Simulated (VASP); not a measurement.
# MgO in VASP: further runs

The runs below take MgO through single point, with PBE.

Everything below comes from runs of VASP 6.6.1. Logs are shortened: lines on timing, memory, paths and dates and some standing lists are left out, and cuts for length are marked.

## Step 1: The cell of the first run

The cell holds a slab with vacuum, 2 atoms: a = 3.513 Å, b = 3.513 Å, c = 28.000 Å, α = 90.00°, β = 90.00°, γ = 120.00°.

## Step 2: Single point, PBE

Contents of INCAR:

```
  PREC = Accurate
  ENCUT = 520
  EDIFF = 1E-6
  ISMEAR = 0
  SIGMA = 0.1
  LREAL = False
  LASPH = True
  NELM = 120
  ALGO = Normal
  ISIF = 2
  LWAVE = False
  LCHARG = True
  LDIPOL = True
  IDIPOL = 3
  DIPOL = 0.5 0.5 0.500
  GGA = PE
  LELF = True
  LVHAR = True
  LVACPOTAV = True
  NBANDS = 11
  GGA_COMPAT = False
  NELMDL = -8
```

Contents of KPOINTS:

```
Automatic mesh
0
Gamma
  6 6 1
```

Contents of POSCAR:

```
MgO
1.0
    3.5129064889      0.0000000000      0.0000000000
   -1.7564532445      3.0422662605      0.0000000000
    0.0000000000      0.0000000000     28.0000000000
Mg O
1 1
Direct
    0.3333333333      0.6666666667      0.5073928571
    0.6666666667      0.3333333333      0.4926071429
```

Potentials or basis: VASP PAW PBE potentials, release 64 (Mg, O).

On the command line:

```
$ cat potpaw_PBE.64/Mg/POTCAR potpaw_PBE.64/O/POTCAR > POTCAR
$ mpirun -np 1 vasp_std > vasp.out
```

OUTCAR:

```text
PREC = Accurate
   ENCUT = 520
   EDIFF = 1E-6
   ISMEAR = 0
   LREAL = False
   LASPH = True
   NELM = 120
   ISIF = 2
   GGA = PE
   NELMDL = -8

 ion  position               nearest neighbor table
   1  0.333  0.667  0.507-   2 2.07   2 2.07   2 2.07
   2  0.667  0.333  0.493-   1 2.07   1 2.07   1 2.07

  LATTYP: Found a hexagonal cell.
 ALAT       =     3.5129064889
 C/A-ratio  =     7.9706078395

  Lattice vectors:

 A1 = (   3.5129064889,   0.0000000000,   0.0000000000)
 A2 = (  -1.7564532445,   3.0422662605,   0.0000000000)
 A3 = (   0.0000000000,   0.0000000000,  28.0000000000)

Analysis of symmetry for initial positions (statically):
=====================================================================
 Subroutine PRICEL returns:
 Original cell was already a primitive cell.

 Routine SETGRP: Setting up the symmetry group for a
 hexagonal supercell.

 Subroutine GETGRP returns: Found  6 space group operations
 (whereof  6 operations were pure point group operations)
 out of a pool of 24 trial point group operations.

The static configuration has the point symmetry C_3v.

Analysis of symmetry for dynamics (positions and initial velocities):
=====================================================================
 Subroutine PRICEL returns:
 Original cell was already a primitive cell.

 Routine SETGRP: Setting up the symmetry group for a
 hexagonal supercell.

 Subroutine GETGRP returns: Found  6 space group operations
 (whereof  6 operations were pure point group operations)
 out of a pool of 24 trial point group operations.

The dynamic configuration has the point symmetry C_3v.

 Subroutine INISYM returns: Found  6 space group operations
 (whereof  6 operations are pure point group operations),
 and found     1 'primitive' translations

----------------------------------------------------------------------------------------

                                     Primitive cell

  volume of cell :     299.2415

  direct lattice vectors                    reciprocal lattice vectors
     3.512906489  0.000000000  0.000000000     0.284664566  0.164351164  0.000000000
    -1.756453245  3.042266260  0.000000000     0.000000000  0.328702327  0.000000000
     0.000000000  0.000000000 28.000000000     0.000000000  0.000000000  0.035714286

  length of vectors
     3.512906489  3.512906489 28.000000000     0.328702327  0.328702327  0.035714286

  position of ions in fractional coordinates (direct lattice)
     0.333333333  0.666666667  0.507392857
     0.666666667  0.333333333  0.492607143

  ion indices of the primitive-cell ions
   primitive index   ion index
                 1           1
                 2           2

----------------------------------------------------------------------------------------

 KPOINTS: Automatic mesh

Automatic generation of k-mesh.
 Grid dimensions read from file:
 generate k-points for:    6    6    1

 Generating k-lattice:

  Cartesian coordinates                     Fractional coordinates (reciprocal lattice)
     0.047444094  0.027391861  0.000000000     0.166666667  0.000000000  0.000000000
     0.000000000  0.054783721  0.000000000     0.000000000  0.166666667  0.000000000
     0.000000000  0.000000000  0.035714286     0.000000000  0.000000000  1.000000000

  Length of vectors
     0.054783721  0.054783721  0.035714286

  Shift w.r.t. Gamma in fractional coordinates (k-lattice)
     0.000000000  0.000000000  0.000000000

 Subroutine IBZKPT returns following result:
 ===========================================

 Found      7 irreducible k-points:

 Following reciprocal coordinates:
            Coordinates               Weight
  0.000000  0.000000  0.000000      1.000000
  0.166667  0.000000  0.000000      6.000000
  0.333333  0.000000  0.000000      6.000000
  0.500000  0.000000  0.000000      3.000000
  0.166667  0.166667  0.000000      6.000000
  0.333333  0.166667  0.000000     12.000000
  0.333333  0.333333  0.000000      2.000000
   k-points           NKPTS =      7   k-points in BZ     NKDIM =      7   number of bands    NBANDS=     11
   number of dos      NEDOS =    301   number of ions     NIONS =      2
   total plane-waves  NPLWV = 164640
   dimension x,y,z NGX =    28 NGY =   28 NGZ =  210
   dimension x,y,z NGXF=    56 NGYF=   56 NGZF=  420
   ions per type =               1   1
   NGX,Y,Z   is equivalent  to a cutoff of  13.25, 13.25, 12.47 a.u.
   NGXF,Y,Z  is equivalent  to a cutoff of  26.50, 26.50, 24.94 a.u.
 SYSTEM =  unknown system
   PREC   = accura    normal or accurate (medium, high low for compatibility)
   ISTART =      0    job   : 0-new  1-cont  2-samecut
   ICHARG =      2    charge: 1-file 2-atom 10-const
   ISPIN  =      1    spin polarized calculation?
   LNONCOLLINEAR =      F non collinear calculations
   LSORBIT =      F    spin-orbit coupling
   LASPH  =      T    aspherical Exc in radial PAW
   ENCUT  =  520.0 eV  38.22 Ry    6.18 a.u.   6.53  6.53 52.06*2*pi/ulx,y,z
   NELM   =    120;   NELMIN=  2; NELMDL= -8     # of ELM steps
   EDIFF  = 0.1E-05   stopping-criterion for ELM
   LREAL  =      F    real-space projection
   EDIFFG = 0.1E-04   stopping-criterion for IOM
   NSW    =      0    number of steps for IOM
   IBRION =     -1    ionic relax: 0-MD 1-quasi-New 2-CG
   NFREE  =      0    steps in history (QN), initial steepest desc. (CG)
   ISIF   =      2    stress and relaxation
   ISYM   =      2    0-nonsym 1-usesym 2-fastsym
   POTIM  = 0.5000    time-step for ionic-motion
   TEBEG  =    0.0;   TEEND  =   0.0 temperature during run
   PSTRESS=    0.0 pullay stress
   NELECT =       8.0000    total number of electrons
   NUPDOWN=      -1.0000    fix difference up-down
   EMIN   =  10.00;   EMAX   =-10.00  energy-range for DOS
   EFERMI =   0.00;   METHOD = LEGACY
   ISMEAR =     0;   SIGMA  =   0.10  broadening in eV -4-tet -1-fermi 0-gaus
   EFERMI_NEDOS =   21; number of points for ismear=-14 and -15
   IALGO  =     38    algorithm
   IMIX   =      4    mixing-type and parameters
     AMIX     =   0.40;   BMIX     =  1.00
     AMIX_MAG =   1.60;   BMIX_MAG =  1.00
  volume/ion in A,a.u.               =     149.62      1009.69
  Fermi-wavevector in a.u.,A,eV,Ry     =   0.489513  0.925045  3.260268  0.239623
  Thomas-Fermi vector in A             =   1.491887
   LORBIT       =      0    0 simple, 1 ext, 2 COOP (PROOUT), +10 PAW based schemes
   GGA     = PE    functional components
   LHFCALC =     F    Hartree Fock is set to
   AEXX    =    0.0000 exact exchange contribution
   IVDW    =     0    specifies the selected vdW correction
   LEPSILON=     F    determine dielectric tensor
   LRPA    =     F    only Hartree local field effects (RPA)
 non-spin polarized calculation
 Gauss-broadening in eV      SIGMA  =   0.10
  energy-cutoff  :      520.00
  volume of cell :      299.24
 maximum number of plane-waves:      8205
 NGX is ok and might be reduce to    28
   NGX = 13   NGY = 13   NGZ =105

 number of electron       7.9999996 magnetization

 dipolmoment           0.000000      0.000000     -0.185173 electrons x Angstroem

 Free energy of the ion-electron system (eV)
  ---------------------------------------------------
  ext. energy  EPLUGINS =         0.00000000
  ---------------------------------------------------
  free energy    TOTEN  =       -10.26906529 eV

  energy without entropy =      -10.26906529  energy(sigma->0) =      -10.26906529

 E-fermi :  -4.6007     XC(G=0):  -1.3586

 val. band max:       -5.0309745868   @ k =   0.3333   0.3333   0.0000
 cond. band min:      -2.9388778436   @ k =   0.0000   0.0000   0.0000
 fundamental gap:      2.0920967432
 Fermi energy:        -4.6007112024

 k-point     1 :       0.0000    0.0000    0.0000
  band No.  band energies     occupation
      1     -20.0749      2.00000
      2      -6.0215      2.00000
      3      -5.2596      2.00000
      4      -5.2596      2.00000
      5      -2.9389      0.00000
      6      -1.0213      0.00000
      7      -0.5602      0.00000
      8       0.3072      0.00000
      9       1.1505      0.00000
     10       1.9634      0.00000
     11       2.2238      0.00000

 k-point     2 :       0.1667    0.0000    0.0000
  band No.  band energies     occupation
      1     -20.0128      2.00000
      2      -6.0366      2.00000
      3      -5.6151      2.00000
      4      -5.3280      2.00000
      5      -2.4355      0.00000
      6      -0.5344      0.00000
      7      -0.0626      0.00000
      8       0.8186      0.00000
      9       1.5704      0.00000
     10       2.3725      0.00000
     11       2.6787      0.00000

 k-point     3 :       0.3333    0.0000    0.0000
  band No.  band energies     occupation
      1     -19.8855      2.00000
      2      -6.7083      2.00000
      3      -5.4595      2.00000
      4      -5.3387      2.00000
      5      -1.3148      0.00000
      6       0.8283      0.00000
      7       1.3172      0.00000
      8       2.1717      0.00000
      9       2.4950      0.00000
     10       3.2816      0.00000
     11       3.6620      0.00000

 k-point     4 :       0.5000    0.0000    0.0000
  band No.  band energies     occupation
      1     -19.8202      2.00000
      2      -7.0248      2.00000
      3      -5.5228      2.00000
      4      -5.1276      2.00000
      5       0.0614      0.00000
      6       0.8333      0.00000
      7       2.9744      0.00000
      8       3.0479      0.00000
      9       3.4281      0.00000
     10       3.5477      0.00000
     11       4.1429      0.00000

 k-point     5 :       0.1667    0.1667    0.0000
  band No.  band energies     occupation
      1     -19.9180      2.00000
      2      -6.4622      2.00000
      3      -5.5370      2.00000
      4      -5.4323      2.00000
      5      -1.6538      0.00000
      6       0.3834      0.00000
      7       0.8727      0.00000
      8       1.7834      0.00000
      9       2.3499      0.00000
     10       3.1842      0.00000
     11       3.5778      0.00000

 k-point     6 :       0.3333    0.1667    0.0000
  band No.  band energies     occupation
      1     -19.8209      2.00000
      2      -6.8188      2.00000
      3      -5.8159      2.00000
      4      -5.1318      2.00000
      5      -0.2879      0.00000
      6       1.8991      0.00000
      7       2.1739      0.00000
      8       2.6459      0.00000
      9       3.5482      0.00000
     10       3.8381      0.00000
     11       4.3825      0.00000

 k-point     7 :       0.3333    0.3333    0.0000
  band No.  band energies     occupation
      1     -19.7887      2.00000
      2      -6.4704      2.00000
      3      -6.4307      2.00000
      4      -5.0310      2.00000
      5       0.8688      0.00000
      6       1.5493      0.00000
      7       2.7651      0.00000
      8       4.3044      0.00000
      9       4.3662      0.00000
     10       4.5142      0.00000
     11       4.6925      0.00000

------------------------ aborting loop because EDIFF is reached ----------------------------------------

  FORCE on cell =-STRESS in cart. coord.  units (eV):
  Direction    XX          YY          ZZ          XY          YZ          ZX
  --------------------------------------------------------------------------------------
  -------------------------------------------------------------------------------------
  Total       -3.9043841     -3.9043841     -0.9023275      0.0000000      0.0000000     -0.0000000
  in kB      -20.9045720    -20.9045720     -4.8311768      0.0000000      0.0000000     -0.0000000
  external PRESSURE =     -15.5467736 kB  Pullay stress =       0.0000000 kB

 VOLUME and BASIS-vectors are now :
 -----------------------------------------------------------------------------
  energy-cutoff  :      520.00
  volume of cell :      299.24
      direct lattice vectors                 reciprocal lattice vectors
     3.512906489  0.000000000  0.000000000     0.284664566  0.164351164  0.000000000
    -1.756453245  3.042266260  0.000000000     0.000000000  0.328702327  0.000000000
     0.000000000  0.000000000 28.000000000     0.000000000  0.000000000  0.035714286

 POSITION                                       TOTAL-FORCE (eV/Angst)
 -----------------------------------------------------------------------------------
     -0.00000      2.02818     14.20700        -0.000000      0.000000     -2.151340
      1.75645      1.01409     13.79300         0.000000      0.000000      2.151340
 -----------------------------------------------------------------------------------
    total drift:                               -0.000000      0.000000     -0.000363

  FREE ENERGIE OF THE ION-ELECTRON SYSTEM (eV)
  ---------------------------------------------------
  free  energy   TOTEN  =       -10.2690652940 eV

  energy  without entropy=      -10.2690652940  energy(sigma->0) =      -10.26906529

 vacuum level on the upper side and lower side of the slab        -1.008         2.129
```

It took 68 s on 1 thread of Intel Xeon 8259CL, shared host; peak memory 0.41 GiB.

Results:

- Free energy: -10.2691 eV
- Largest force: 2.151 eV/Å
- Band gap on the k mesh: 2.09 eV (least direct gap 2.32 eV)

Forces in eV/Å, atoms in the order of the input:
```
Mg   0.000  0.000 -2.151
O    0.000  0.000  2.151
```

[end of part 1 of 2]
